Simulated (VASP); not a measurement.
# Se (P3_121) in VASP: notebook, part 2 of 2

VASP 6.6.1. Earlier steps stand in the parts before.

## (4) Single point, PBEsol+D3(BJ) (21.21 Å³/atom)

INCAR reads:

```
PREC = Accurate ; ENCUT = 520
EDIFF = 1E-7 ; ISMEAR = 0
SIGMA = 0.03 ; LREAL = False
LASPH = True ; NELM = 100
ALGO = Normal ; ISIF = 2
LWAVE = False ; LCHARG = False
GGA = PS ; IVDW = 12
NBANDS = 16
```

KPOINTS reads:

```
Automatic mesh
0
Gamma
  12 12 8
```

POSCAR reads:

```
Se
1.0
    3.8151583948      0.0000000000      0.0000000000
   -1.9075791974      3.3040240894      0.0000000000
    0.0000000000      0.0000000000      5.0466565876
Se
3
Direct
    0.2610773134      0.0000000000      0.3333333333
    0.0000000000      0.2610773134      0.6666666667
    0.7389226866      0.7389226866      0.0000000000
```

Potentials or basis: VASP PAW PBE potentials, release 64 (Se).

Launch:

```sh
> cat potpaw_PBE.64/Se/POTCAR > POTCAR
> mpirun -np 1 vasp_std > vasp.out
```

OUTCAR:

```text
PREC = Accurate
   ENCUT = 520
   EDIFF = 1E-7
   ISMEAR = 0
   LREAL = False
   LASPH = True
   NELM = 100
   ISIF = 2
   GGA = PS
   IVDW = 12
 IVDW          = 12

 ion  position               nearest neighbor table
   1  0.261  0.000  0.333-   3 2.41   2 2.41
   2  0.000  0.261  0.667-   3 2.41   1 2.41
   3  0.739  0.739  0.000-   1 2.41   2 2.41

  LATTYP: Found a hexagonal cell.
 ALAT       =     3.8151583948
 C/A-ratio  =     1.3227908426

  Lattice vectors:

 A1 = (   3.8151583948,   0.0000000000,   0.0000000000)
[... 648 lines left out ...]
 Edisp (eV)   -1.06451

 E8    (eV) :    -0.6716

  FORCE on cell =-STRESS in cart. coord.  units (eV):
  Direction    XX          YY          ZZ          XY          YZ          ZX
  --------------------------------------------------------------------------------------
  -------------------------------------------------------------------------------------
  Total       1.69182     1.69182     2.61174     0.00000     0.00000    -0.00000
  in kB      42.60929    42.60929    65.77800     0.00000     0.00000    -0.00000
  external pressure =       50.33 kB  Pullay stress =        0.00 kB

 VOLUME and BASIS-vectors are now :
 -----------------------------------------------------------------------------
  energy-cutoff  :      520.00
  volume of cell :       63.62
      direct lattice vectors                 reciprocal lattice vectors
     3.815158395  0.000000000  0.000000000     0.262112315  0.151330616  0.000000000
    -1.907579197  3.304024089  0.000000000     0.000000000  0.302661232  0.000000000
     0.000000000  0.000000000  5.046656588     0.000000000  0.000000000  0.198150990

 POSITION                                       TOTAL-FORCE (eV/Angst)
 -----------------------------------------------------------------------------------
      0.99605      0.00000      1.68222         0.383583      0.000000      0.000000
     -0.49803      0.86261      3.36444        -0.191791      0.332193      0.000000
      1.40955      2.44142      0.00000        -0.191791     -0.332193     -0.000000
 -----------------------------------------------------------------------------------
    total drift:                                0.000000      0.000000      0.000000

  FREE ENERGIE OF THE ION-ELECTRON SYSTEM (eV)
  ---------------------------------------------------
  free  energy   TOTEN  =       -12.4791918052 eV

  energy  without entropy=      -12.4791918046  energy(sigma->0) =      -12.47919180
```

OSZICAR:

```text
N       E                     dE             d eps       ncg     rms          rms(c)
DAV:   1     0.782087706808E+02    0.78209E+02   -0.76033E+03  4192   0.967E+02
DAV:   2    -0.698685468866E+01   -0.85196E+02   -0.80673E+02  5640   0.160E+02
DAV:   3    -0.114502869379E+02   -0.44634E+01   -0.44456E+01  5192   0.408E+01
DAV:   4    -0.114750792957E+02   -0.24792E-01   -0.24787E-01  5584   0.357E+00
DAV:   5    -0.114752076000E+02   -0.12830E-03   -0.12830E-03  5320   0.250E-01    0.837E+00
DAV:   6    -0.114312045521E+02    0.44003E-01   -0.23461E-02  5248   0.978E-01    0.513E+00
DAV:   7    -0.114153917331E+02    0.15813E-01   -0.46676E-02  4936   0.133E+00    0.168E-01
DAV:   8    -0.114146487606E+02    0.74297E-03   -0.69146E-03  4640   0.519E-01    0.102E-01
DAV:   9    -0.114146754250E+02   -0.26664E-04   -0.18541E-04  6112   0.880E-02    0.365E-02
DAV:  10    -0.114146782389E+02   -0.28138E-05   -0.14586E-05  5032   0.256E-02    0.482E-03
DAV:  11    -0.114146783339E+02   -0.95004E-07   -0.36033E-06  5880   0.118E-02    0.336E-03
DAV:  12    -0.114146782019E+02    0.13201E-06   -0.77801E-07  4848   0.554E-03    0.849E-04
DAV:  13    -0.114146781531E+02    0.48713E-07   -0.10530E-07  3328   0.197E-03
   1 F= -.12479192E+02 E0= -.12479192E+02  d E =-.581978E-09
```

It took 55 s on 1 thread of AMD EPYC 9R45 (Zen 5), shared host; peak memory 0.23 GiB.

Results:

```yaml
Free_energy: -12.4792 eV
Pressure: 5.0 GPa
Largest_force: 0.384 eV/Å
Band_gap_on_the_k_mesh: 0.21 eV
Dispersion_energy_per_atom: -0.355 eV
```

Forces in eV/Å, atoms in the order of the input:
```
Se   0.384  0.000  0.000
Se  -0.192  0.332  0.000
Se  -0.192 -0.332  0.000
```

Caveat: the cell stands under pressure; the PAW data sets were made with another functional, which shifts forces and pressure a little.

## (5) Single point, PBEsol+D3(BJ) (21.21 Å³/atom)

INCAR reads:

```
SYSTEM = Se
PREC = Accurate
ENCUT = 520
EDIFF = 1E-6
ISMEAR = 0
SIGMA = 0.03
LREAL = .False.
LASPH = .True.
NELM = 60
ALGO = Normal
ISIF = 2
LWAVE = .False.
LCHARG = .True.
GGA = PS
IVDW = 12
LELF = .True.
LVHAR = .True.
NBANDS = 16
```

KPOINTS reads:

```
Automatic mesh
0
Gamma
  12 12 8
  0 0 0
```

POSCAR reads:

```
Se
1.0
    3.9187886789      0.0000000000      0.0000000000
   -1.9593943394      3.3937705480      0.0000000000
    0.0000000000      0.0000000000      4.7832734615
Se
3
Direct
    0.2610773134      0.0000000000      0.3333333333
    0.0000000000      0.2610773134      0.6666666667
    0.7389226866      0.7389226866      0.0000000000
```

Potentials or basis: VASP PAW PBE potentials, release 64 (Se).

Launch:

```sh
> cat potpaw_PBE.64/Se/POTCAR > POTCAR
> mpirun -np 1 vasp_std > vasp.out
```

OUTCAR:

```text
SYSTEM = Se
   PREC = Accurate
   ENCUT = 520
   EDIFF = 1E-6
   ISMEAR = 0
   LREAL = .False.
   LASPH = .True.
   NELM = 60
   ISIF = 2
   GGA = PS
   IVDW = 12
 IVDW          = 12

 ion  position               nearest neighbor table
   1  0.261  0.000  0.333-   3 2.38   2 2.38
   2  0.000  0.261  0.667-   3 2.38   1 2.38
   3  0.739  0.739  0.000-   2 2.38   1 2.38

  LATTYP: Found a hexagonal cell.
 ALAT       =     3.9187886789
 C/A-ratio  =     1.2206000000

  Lattice vectors:

 A1 = (   3.9187886789,   0.0000000000,   0.0000000000)
 A2 = (  -1.9593943394,   3.3937705480,   0.0000000000)
 A3 = (   0.0000000000,   0.0000000000,   4.7832734615)

Analysis of symmetry for initial positions (statically):
=====================================================================
 Subroutine PRICEL returns:
 Original cell was already a primitive cell.

 Routine SETGRP: Setting up the symmetry group for a
 hexagonal supercell.

 Subroutine GETGRP returns: Found  6 space group operations
 (whereof  2 operations were pure point group operations)
 out of a pool of 24 trial point group operations.

The static configuration has the point symmetry C_2 .
 The point group associated with its full space group is D_3 .

Analysis of symmetry for dynamics (positions and initial velocities):
=====================================================================
 Subroutine PRICEL returns:
 Original cell was already a primitive cell.

 Routine SETGRP: Setting up the symmetry group for a
 hexagonal supercell.

 Subroutine GETGRP returns: Found  6 space group operations
 (whereof  2 operations were pure point group operations)
 out of a pool of 24 trial point group operations.

The dynamic configuration has the point symmetry C_2 .
 The point group associated with its full space group is D_3 .

 Subroutine INISYM returns: Found  6 space group operations
 (whereof  2 operations are pure point group operations),
 and found     1 'primitive' translations

----------------------------------------------------------------------------------------

[... 118 lines left out ...]
   LORBIT       =      0    0 simple, 1 ext, 2 COOP (PROOUT), +10 PAW based schemes
   GGA     = PS    functional components
   LHFCALC =     F    Hartree Fock is set to
   AEXX    =    0.0000 exact exchange contribution
   IVDW    =    12    specifies the selected vdW correction
   LEPSILON=     F    determine dielectric tensor
   LRPA    =     F    only Hartree local field effects (RPA)
 non-spin polarized calculation
 Gauss-broadening in eV      SIGMA  =   0.03
  energy-cutoff  :      520.00
  volume of cell :       63.62
 maximum number of plane-waves:      1751
 NGX is ok and might be reduce to    30

 number of electron      17.9999998 magnetization

 Free energy of the ion-electron system (eV)
  ---------------------------------------------------
  ext. energy  EPLUGINS =         0.00000000
  ---------------------------------------------------
  free energy    TOTEN  =       -11.32375276 eV

  energy without entropy =      -11.32375210  energy(sigma->0) =      -11.32375243

 E-fermi :   5.6304     XC(G=0): -10.2783

 val. band max:        5.5597500703   @ k =   0.4167   0.1667   0.5000
 cond. band min:       5.6942868271   @ k =   0.0000   0.0000   0.5000
 fundamental gap:      0.1345367568
 Fermi energy:         5.6304034281

 k-point     1 :       0.0000    0.0000    0.0000
  band No.  band energies     occupation
      1     -11.8270      2.00000
      2      -6.9285      2.00000
      3      -6.9285      2.00000
      4       0.8343      2.00000
      5       1.5889      2.00000
      6       1.5889      2.00000
[... 433 lines left out ...]
      3      -6.0176      2.00000
      4      -0.2336      2.00000
      5       0.5037      2.00000
      6       1.0984      2.00000
[... 8 lines left out ...]
     15      13.2543      0.00000
     16      13.6604      0.00000

 [... further k-points ...]

------------------------ aborting loop because EDIFF is reached ----------------------------------------

 Edisp (eV)   -1.06491

 E8    (eV) :    -0.6719

  FORCE on cell =-STRESS in cart. coord.  units (eV):
  Direction    XX          YY          ZZ          XY          YZ          ZX
  --------------------------------------------------------------------------------------
  -------------------------------------------------------------------------------------
  Total       2.05969     2.05969     4.39811     0.00000    -0.00000     0.00000
  in kB      51.87431    51.87431   110.76878     0.00000    -0.00000     0.00000
  external pressure =       71.51 kB  Pullay stress =        0.00 kB

 VOLUME and BASIS-vectors are now :
 -----------------------------------------------------------------------------
  energy-cutoff  :      520.00
  volume of cell :       63.62
      direct lattice vectors                 reciprocal lattice vectors
     3.918788679  0.000000000  0.000000000     0.255180894  0.147328758  0.000000000
    -1.959394339  3.393770548  0.000000000     0.000000000  0.294657516  0.000000000
     0.000000000  0.000000000  4.783273462     0.000000000  0.000000000  0.209061850

 POSITION                                       TOTAL-FORCE (eV/Angst)
 -----------------------------------------------------------------------------------
      1.02311      0.00000      1.59442         0.501035      0.000000     -0.000000
     -0.51155      0.88604      3.18885        -0.250517      0.433909      0.000000
      1.44784      2.50773      0.00000        -0.250517     -0.433909     -0.000000
 -----------------------------------------------------------------------------------
    total drift:                               -0.000000     -0.000000      0.000000

  FREE ENERGIE OF THE ION-ELECTRON SYSTEM (eV)
  ---------------------------------------------------
  free  energy   TOTEN  =       -12.3886587833 eV

  energy  without entropy=      -12.3886581240  energy(sigma->0) =      -12.38865845
```

stdout:

```text
POSCAR found type information on POSCAR Se
 POSCAR found :  1 types and       3 ions
 scaLAPACK will be used
 -----------------------------------------------------------------------------
|                                                                             |
|                                                                             |
|     You enforced a specific xc type in the INCAR file but a different       |
|     I HOPE YOU KNOW WHAT YOU ARE DOING!                                     |
|                                                                             |
 -----------------------------------------------------------------------------

 LDA part: xc-table for (Slater+PW92), standard interpolation
 POSCAR, INCAR and KPOINTS ok, starting setup
 FFT: planning ... GRIDC
 FFT: planning ... GRID_SOFT
 FFT: planning ... GRID
 WAVECAR not read
 entering main loop
```

Wall time 50 s (1 thread of AMD EPYC 9R45 (Zen 5), shared host); peak memory 0.22 GiB.

What came out:

```yaml
Free_energy: -12.3887 eV
Pressure: 7.2 GPa
Largest_force: 0.501 eV/Å
Band_gap_on_the_k_mesh: 0.13 eV (least direct gap 0.84 eV)
Dispersion_energy_per_atom: -0.355 eV
```

Forces in eV/Å, atoms in the order of the input:
```
Se   0.501  0.000  0.000
Se  -0.251  0.434  0.000
Se  -0.251 -0.434  0.000
```

Caveat: the stress differs along the axes, from 5 to 11 GPa; the PAW data sets were made with another functional, which shifts forces and pressure a little. A k mesh can miss the band edges.

## (6) Summary

| cell | gap on the mesh (eV) | pressure (GPa) | largest force (eV/Å) |
| --- | --- | --- | --- |
| a = 3.665, b = 3.665, c = 5.469 Å, angles 90.0, 90.0, 120.0°, 3 atoms | none | 1.6 | 0.20 |
| a = 3.972, b = 3.972, c = 4.657 Å, angles 90.0, 90.0, 120.0°, 3 atoms | none | 8.0 | 0.59 |
| a = 3.815, b = 3.815, c = 5.047 Å, angles 90.0, 90.0, 120.0°, 3 atoms | 0.21 | 5.0 | 0.38 |
| a = 3.919, b = 3.919, c = 4.783 Å, angles 90.0, 90.0, 120.0°, 3 atoms | 0.13 | 7.2 | 0.50 |

Alike in all rows: task single point; level PBEsol+D3(BJ); potentials or basis VASP PAW PBE potentials, release 64 (Se); no spin polarisation; k mesh 12 × 12 × 8; cutoff (eV) 520; smearing gaussian 0.03 eV.

Caveats: the PAW data sets were made with another functional, which shifts forces and pressure a little; the stress differs along the axes, from -3 to 4 GPa (at least some runs); the stress differs along the axes, from 6 to 13 GPa (at least some runs); the cell stands under pressure (at least some runs); the stress differs along the axes, from 5 to 11 GPa (at least some runs).

Absolute energies hang on the potentials; compare differences alone.

The gap in the log of VASP goes by the Fermi energy; the results here count the filled bands.